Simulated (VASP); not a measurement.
# Pt (P-3m1) in VASP: relaxation of cell and atoms with PBEsol

Aim: the relaxation of cell and atoms of Pt with PBEsol.

Program: VASP 6.6.1. These are calculated values, not measurements. Logs are shortened: lines on timing, memory, paths and dates and some standing lists are left out, and cuts for length are marked.

## (1) The cell of the first run

Symmetry: P-3m1, No. 164, trigonal system. The conventional cell has a = 2.725 Å, b = 2.725 Å, c = 18.826 Å, α = 90.00°, β = 90.00°, γ = 120.00°. Within 3.6 Å of Pt (site symmetry 3m) lie 12 Pt at 2.73 to 2.83 Å. Pt (site symmetry 3m) has 12 Pt at 2.73 to 2.83 Å within 3.6 Å. Pt (site symmetry 3m) has 12 Pt at 2.73 to 2.83 Å within 3.6 Å. Pt (site symmetry 3m) has 12 Pt at 2.73 to 2.83 Å within 3.6 Å.

## (2) Relaxation of cell and atoms, PBEsol

INCAR reads:

```
SYSTEM = Pt
PREC = Accurate
ENCUT = 600
EDIFF = 1E-6
ISMEAR = 0
SIGMA = 0.1
LREAL = .FALSE.
LASPH = .TRUE.
NELM = 100
ALGO = Fast
ISIF = 3
LWAVE = .FALSE.
LCHARG = .FALSE.
GGA = PS
IBRION = 2
NSW = 65
EDIFFG = -0.01
```

KPOINTS reads:

```
Automatic mesh
0
G
  18 18 3
  0 0 0
```

POSCAR reads:

```
Pt
1.0
    2.7252000919      0.0000000000      0.0000000000
   -1.3626000460      2.3600925100      0.0000000000
    0.0000000000      0.0000000000     18.8263866355
Pt
8
Direct
    0.0000000000      0.0000000000      0.0000000000
    0.3333333333      0.6666666667      0.1250000000
    0.0000000000      0.0000000000      0.2500000000
    0.6666666667      0.3333333333      0.3750000000
    0.0000000000      0.0000000000      0.5000000000
    0.6666666667      0.3333333333      0.6250000000
    0.3333333333      0.6666666667      0.7500000000
    0.6666666667      0.3333333333      0.8750000000
```

Potentials or basis: VASP PAW PBE potentials, release 64 (Pt).

Run with:

```console
$ cat potpaw_PBE.64/Pt/POTCAR > POTCAR
$ mpirun -np 1 vasp_std > vasp.out
```

OUTCAR:

```text
SYSTEM = Pt
   PREC = Accurate
   ENCUT = 600
   EDIFF = 1E-6
   ISMEAR = 0
   LREAL = .FALSE.
   LASPH = .TRUE.
   NELM = 100
   ISIF = 3
   GGA = PS
   IBRION = 2
   NSW = 65
   EDIFFG = -0.01

 ion  position               nearest neighbor table
   1  0.000  0.000  0.000-   2 2.83   8 2.83   8 2.83   2 2.83   8 2.83   2 2.83
   2  0.333  0.667  0.125-   1 2.83   3 2.83   1 2.83   3 2.83   1 2.83   3 2.83
   3  0.000  0.000  0.250-   2 2.83   4 2.83   4 2.83   2 2.83   4 2.83   2 2.83
   4  0.667  0.333  0.375-   3 2.83   5 2.83   3 2.83   5 2.83   3 2.83   5 2.83
   5  0.000  0.000  0.500-   4 2.83   6 2.83   4 2.83   6 2.83   4 2.83   6 2.83
   6  0.667  0.333  0.625-   7 2.83   7 2.83   5 2.83   5 2.83   5 2.83   7 2.83
   7  0.333  0.667  0.750-   6 2.83   8 2.83   6 2.83   8 2.83   6 2.83   8 2.83
   8  0.667  0.333  0.875-   7 2.83   7 2.83   1 2.83   1 2.83   1 2.83   7 2.83

  LATTYP: Found a hexagonal cell.
 ALAT       =     2.7252000919
 C/A-ratio  =     6.9082584767

  Lattice vectors:

 A1 = (   2.7252000919,   0.0000000000,   0.0000000000)
 A2 = (  -1.3626000460,   2.3600925100,   0.0000000000)
 A3 = (   0.0000000000,   0.0000000000,  18.8263866355)

Analysis of symmetry for initial positions (statically):
=====================================================================
 Subroutine PRICEL returns:
 Original cell was already a primitive cell.

 Routine SETGRP: Setting up the symmetry group for a
 hexagonal supercell.

 Subroutine GETGRP returns: Found 12 space group operations
 (whereof  6 operations were pure point group operations)
 out of a pool of 24 trial point group operations.

The static configuration has the point symmetry C_3v.
 The point group associated with its full space group is D_3d.

Analysis of symmetry for dynamics (positions and initial velocities):
=====================================================================
 Subroutine PRICEL returns:
 Original cell was already a primitive cell.

 Routine SETGRP: Setting up the symmetry group for a
 hexagonal supercell.

 Subroutine GETGRP returns: Found 12 space group operations
 (whereof  6 operations were pure point group operations)
 out of a pool of 24 trial point group operations.

The dynamic configuration has the point symmetry C_3v.
 The point group associated with its full space group is D_3d.

 Subroutine INISYM returns: Found 12 space group operations
 (whereof  6 operations are pure point group operations),
 and found     1 'primitive' translations

----------------------------------------------------------------------------------------

                                     Primitive cell

  volume of cell :     121.0861

  direct lattice vectors                    reciprocal lattice vectors
     2.725200092  0.000000000  0.000000000     0.366945533  0.211856102  0.000000000
    -1.362600046  2.360092510  0.000000000     0.000000000  0.423712204  0.000000000
     0.000000000  0.000000000 18.826386636     0.000000000  0.000000000  0.053116937

  length of vectors
     2.725200092  2.725200092 18.826386636     0.423712204  0.423712204  0.053116937

  position of ions in fractional coordinates (direct lattice)
     0.000000000  0.000000000  0.000000000
     0.333333333  0.666666667  0.125000000
     0.000000000  0.000000000  0.250000000
     0.666666667  0.333333333  0.375000000
     0.000000000  0.000000000  0.500000000
     0.666666667  0.333333333  0.625000000
     0.333333333  0.666666667  0.750000000
     0.666666667  0.333333333  0.875000000

  ion indices of the primitive-cell ions
   primitive index   ion index
                 1           1
                 2           2
                 3           3
                 4           4
                 5           5
                 6           6
                 7           7
                 8           8

----------------------------------------------------------------------------------------

 KPOINTS: Automatic mesh

Automatic generation of k-mesh.
 Grid dimensions read from file:
 generate k-points for:   18   18    3

 Generating k-lattice:

  Cartesian coordinates                     Fractional coordinates (reciprocal lattice)
     0.020385863  0.011769783  0.000000000     0.055555556  0.000000000  0.000000000
     0.000000000  0.023539567  0.000000000     0.000000000  0.055555556  0.000000000
     0.000000000  0.000000000  0.017705646     0.000000000  0.000000000  0.333333333

  Length of vectors
     0.023539567  0.023539567  0.017705646

  Shift w.r.t. Gamma in fractional coordinates (k-lattice)
     0.000000000  0.000000000  0.000000000

 Subroutine IBZKPT returns following result:
 ===========================================

 Found    101 irreducible k-points:

 Following reciprocal coordinates:
            Coordinates               Weight
  0.000000  0.000000  0.000000      1.000000
  0.055556  0.000000  0.000000      6.000000
  0.111111  0.000000  0.000000      6.000000
  0.166667  0.000000  0.000000      6.000000
  0.222222  0.000000  0.000000      6.000000
  0.277778 -0.000000  0.000000      6.000000
[... 16 lines left out ...]
  0.333333  0.111111  0.000000     12.000000
  0.388889  0.111111  0.000000     12.000000
 [... further k-points ...]
   k-points           NKPTS =    101   k-points in BZ     NKDIM =    101   number of bands    NBANDS=     48
   number of dos      NEDOS =    301   number of ions     NIONS =      8
   total plane-waves  NPLWV =  86400
   dimension x,y,z NGX =    24 NGY =   24 NGZ =  150
   dimension x,y,z NGXF=    48 NGYF=   48 NGZF=  300
   ions per type =               8
   NGX,Y,Z   is equivalent  to a cutoff of  14.64, 14.64, 13.25 a.u.
   NGXF,Y,Z  is equivalent  to a cutoff of  29.28, 29.28, 26.49 a.u.
 SYSTEM =  Pt
   PREC   = accura    normal or accurate (medium, high low for compatibility)
   ISTART =      0    job   : 0-new  1-cont  2-samecut
   ICHARG =      2    charge: 1-file 2-atom 10-const
   ISPIN  =      1    spin polarized calculation?
   LNONCOLLINEAR =      F non collinear calculations
   LSORBIT =      F    spin-orbit coupling
   LASPH  =      T    aspherical Exc in radial PAW
   ENCUT  =  600.0 eV  44.10 Ry    6.64 a.u.   5.44  5.44 37.60*2*pi/ulx,y,z
   NELM   =    100;   NELMIN=  2; NELMDL= -5     # of ELM steps
   EDIFF  = 0.1E-05   stopping-criterion for ELM
   LREAL  =      F    real-space projection
   EDIFFG = -.1E-01   stopping-criterion for IOM
   NSW    =     65    number of steps for IOM
   IBRION =      2    ionic relax: 0-MD 1-quasi-New 2-CG
   NFREE  =      1    steps in history (QN), initial steepest desc. (CG)
   ISIF   =      3    stress and relaxation
   ISYM   =      2    0-nonsym 1-usesym 2-fastsym
   POTIM  = 0.5000    time-step for ionic-motion
   TEBEG  =    0.0;   TEEND  =   0.0 temperature during run
   PSTRESS=    0.0 pullay stress
   NELECT =      80.0000    total number of electrons
   NUPDOWN=      -1.0000    fix difference up-down
   EMIN   =  10.00;   EMAX   =-10.00  energy-range for DOS
   EFERMI =   0.00;   METHOD = LEGACY
   ISMEAR =     0;   SIGMA  =   0.10  broadening in eV -4-tet -1-fermi 0-gaus
   EFERMI_NEDOS =   21; number of points for ismear=-14 and -15
   IALGO  =     68    algorithm
   IMIX   =      4    mixing-type and parameters
     AMIX     =   0.40;   BMIX     =  1.00
     AMIX_MAG =   1.60;   BMIX_MAG =  1.00
  volume/ion in A,a.u.               =      15.14       102.14
  Fermi-wavevector in a.u.,A,eV,Ry     =   1.425848  2.694463 27.661239  2.033044
  Thomas-Fermi vector in A             =   2.546189
   LORBIT       =      0    0 simple, 1 ext, 2 COOP (PROOUT), +10 PAW based schemes
   GGA     = PS    functional components
   LHFCALC =     F    Hartree Fock is set to
   AEXX    =    0.0000 exact exchange contribution
   IVDW    =     0    specifies the selected vdW correction
   LEPSILON=     F    determine dielectric tensor
   LRPA    =     F    only Hartree local field effects (RPA)
 conjugate gradient relaxation of ions
 non-spin polarized calculation
 RMM-DIIS sequential band-by-band and
 Gauss-broadening in eV      SIGMA  =   0.10
  energy-cutoff  :      600.00
  volume of cell :      121.09
 maximum number of plane-waves:      4131
 NGX is ok and might be reduce to    24

--------------------------------------- Ionic step        1  -------------------------------------------

 number of electron      80.0000001 magnetization

 Free energy of the ion-electron system (eV)
  ---------------------------------------------------
  ext. energy  EPLUGINS =         0.00000000
  ---------------------------------------------------
  free energy    TOTEN  =       -55.44283509 eV

  energy without entropy =      -55.37971834  energy(sigma->0) =      -55.41127671

------------------------ aborting loop because EDIFF is reached ----------------------------------------

  FORCE on cell =-STRESS in cart. coord.  units (eV):
  Direction    XX          YY          ZZ          XY          YZ          ZX
  --------------------------------------------------------------------------------------
  -------------------------------------------------------------------------------------
  Total        0.7118572      0.7118572     -3.2666922     -0.0000000      0.0000000      0.0000000
  in kB        9.4190930      9.4190930    -43.2239456     -0.0000000      0.0000000      0.0000000
  external PRESSURE =      -8.1285865 kB  Pullay stress =       0.0000000 kB
[... 107 lines left out ...]
  FREE ENERGIE OF THE ION-ELECTRON SYSTEM (eV)
  ---------------------------------------------------
  free  energy   TOTEN  =       -55.4804305342 eV

  energy  without entropy=      -55.4118591518  energy(sigma->0) =      -55.44614484

[... ionic steps 4 to 10 ...]

--------------------------------------- Ionic step       11  -------------------------------------------

 number of electron      80.0000007 magnetization

------------------------ aborting loop because EDIFF is reached ----------------------------------------
[... 79 lines left out ...]
--------------------------------------- Ionic step       13  -------------------------------------------

 number of electron      80.0000007 magnetization

 Free energy of the ion-electron system (eV)
  ---------------------------------------------------
  ext. energy  EPLUGINS =         0.00000000
  ---------------------------------------------------
  free energy    TOTEN  =       -55.48833681 eV

  energy without entropy =      -55.41680964  energy(sigma->0) =      -55.45257322

 E-fermi :  11.1363     XC(G=0): -13.6360

 val. band max:       11.1345157738   @ k =   0.0000   0.2222   0.3333
 cond. band min:      11.1373325118   @ k =  -0.0556   0.5000   0.3333
 fundamental gap:      0.0028167380
 Fermi energy:        11.1362706096

 k-point     1 :       0.0000    0.0000    0.0000
  band No.  band energies     occupation
      1       0.8087      2.00000
      2       1.3911      2.00000
      3       1.3992      2.00000
      4       2.7639      2.00000
      5       2.7640      2.00000
      6       3.5744      2.00000
[... 1213 lines left out ...]
     47      15.4171      0.00000
     48      16.2368      0.00000

 [... further k-points ...]

------------------------ aborting loop because EDIFF is reached ----------------------------------------

  FORCE on cell =-STRESS in cart. coord.  units (eV):
  Direction    XX          YY          ZZ          XY          YZ          ZX
  --------------------------------------------------------------------------------------
  -------------------------------------------------------------------------------------
  Total        0.0217899      0.0217899      0.0566114     -0.0000000      0.0000000      0.0000000
  in kB        0.2898193      0.2898193      0.7529659     -0.0000000      0.0000000      0.0000000
  external PRESSURE =       0.4442015 kB  Pullay stress =       0.0000000 kB
[... 23 lines left out ...]
  FREE ENERGIE OF THE ION-ELECTRON SYSTEM (eV)
  ---------------------------------------------------
  free  energy   TOTEN  =       -55.4883368085 eV

  energy  without entropy=      -55.4168096410  energy(sigma->0) =      -55.45257322

 reached required accuracy - stopping structural energy minimisation
```

It took 2.3 h on 1 thread of Oxide Virtual Turin-like, shared host; peak memory 0.61 GiB.

Results:

| Item | Value |
| --- | --- |
| Free energy | -55.4883 eV |
| Relaxed volume | 15.06 Å³/atom |
| Relaxed cell | a = 2.749 Å, b = 2.749 Å, c = 18.408 Å, α = 90.00°, β = 90.00°, γ = 120.00° |
| Space group after relaxing (to 0.1 Å) | P-3m1 (No. 164) |
| Energy gained by relaxing | 5.7 meV/atom |
| Ionic steps | 13 |
| Pressure after relaxing | 0.0 GPa |
| Largest force after relaxing | 0.006 eV/Å |

Forces on the atoms (eV/Å):
```
Pt   0.000  0.000  0.001
Pt   0.000  0.000 -0.004
Pt   0.000  0.000  0.004
Pt   0.000  0.000  0.006
Pt   0.000  0.000 -0.006
Pt   0.000  0.000 -0.004
Pt   0.000  0.000  0.004
Pt   0.000  0.000 -0.001
```

Step by step:
```
step  energy change (eV)  largest force (eV/Å)  pressure (GPa)  volume (Å³)
   1              0.0000                0.1538           -0.81       121.09
   2             -0.0376                0.0454            1.92       119.72
   3             -0.0376                0.0465            1.91       119.73
   4             -0.0194                0.0605           -3.77       122.09
   5             -0.0443                0.0508           -0.10       120.53
   6             -0.0443                0.0504           -0.07       120.51
   7             -0.0447                0.0392            0.01       120.47
   8             -0.0450                0.0232            0.22       120.38
   9             -0.0452                0.0184           -0.01       120.47
  10             -0.0452                0.0161           -0.12       120.52
  11             -0.0454                0.0094           -0.06       120.50
  12             -0.0454                0.0101           -0.03       120.49
  13             -0.0455                0.0063            0.04       120.46
```

Final structure:
```cif
data_structure
_symmetry_space_group_name_H-M 'P 1'
_symmetry_Int_Tables_number 1
_cell_length_a 2.7489
_cell_length_b 2.7489
_cell_length_c 18.4076
_cell_angle_alpha 90.000
_cell_angle_beta 90.000
_cell_angle_gamma 120.000
_cell_volume 120.46
loop_
_atom_site_label
_atom_site_type_symbol
_atom_site_fract_x
_atom_site_fract_y
_atom_site_fract_z
_atom_site_occupancy
Pt1 Pt 0.00000 0.00000 0.99927 1
Pt2 Pt 0.33333 0.66667 0.12438 1
Pt3 Pt 0.00000 0.00000 0.24928 1
Pt4 Pt 0.66667 0.33333 0.37419 1
Pt5 Pt 0.00000 0.00000 0.50081 1
Pt6 Pt 0.66667 0.33333 0.62572 1
Pt7 Pt 0.33333 0.66667 0.75062 1
Pt8 Pt 0.66667 0.33333 0.87573 1
```

Levels at points of the mesh, in eV from the Fermi level:
```tsv
k point	band 36	band 37	band 38	band 39	band 40	band 41	band 42	band 43	band 44	band 45
(0.00, 0.00, 0.00)	-1.68	-1.68	-1.16	-1.16	-1.11	-1.11	-0.77	-0.46	-0.46	-0.42
(0.50, 0.00, 0.00)	0.26	0.30	0.30	0.37	0.40	0.41	0.59	1.96	2.33	2.51
```

Caveat: the highest band is partly filled, so the run has too few bands; the PAW data sets were made with another functional, which shifts forces and pressure a little; spin-orbit coupling is left out, which moves the levels of the heavy elements.
